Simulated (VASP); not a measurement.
The system is MnPt2.

```xyz
3
Lattice="2.8584 0.0000 0.0000 -1.4292 2.4755 0.0000 0.0000 0.0000 6.5325" Properties=species:S:1:pos:R:3 pbc="T T T"
Pt    1.4292    0.8252    2.0656
Pt    0.0000    1.6503    4.4669
Mn    0.0000    0.0000    0.0000
```

Base run:

| Item | Value |
| --- | --- |
| Program | VASP 6.6.1 |
| Functional | PBE |
| Potentials or basis | VASP PAW PBE potentials, release 64 (Pt_sv_GW, Mn_sv) |
| Cutoff | 680 eV |
| k mesh | 9 × 9 × 4 |
| Occupations | fermi-dirac, width 0.05 eV |
| Spin | collinear spin, ferromagnetic start |
| Starting moments | [0.0, 0.0, 4.0] μB |
| Fixed moment | 4 μB |

Its results: pressure -3.0 GPa; site moments Pt +0.11; Mn +3.41 μB; largest force 0.035 eV/Å.

Problem. The run is repeated on the same cell with these changes: fixed moment from 4 μB to 3 μB; moments at the start from [0.0, 0.0, 4.0] to [0.0, 0.0, 3.0]. What comes out?

Solution. Pressure -6.9 GPa; site moments Pt -0.13; Mn +2.96 μB; largest force 0.070 eV/Å.

Caveats: the cell stands under tension; the total moment is fixed, so each spin has its own Fermi level and the state may be an excited one.

Of two timed runs behind this (PBE single point; inputs of 3 atoms), the shorter took 6.6 min of wall time and the longer 8 min, on one MPI rank of AMD EPYC 7R13 (Zen 3) or AMD EPYC 7R43 (Zen 3). Launch command: `mpirun -np 1 vasp_std > vasp.out`. The hosts were shared, so the times are rough.
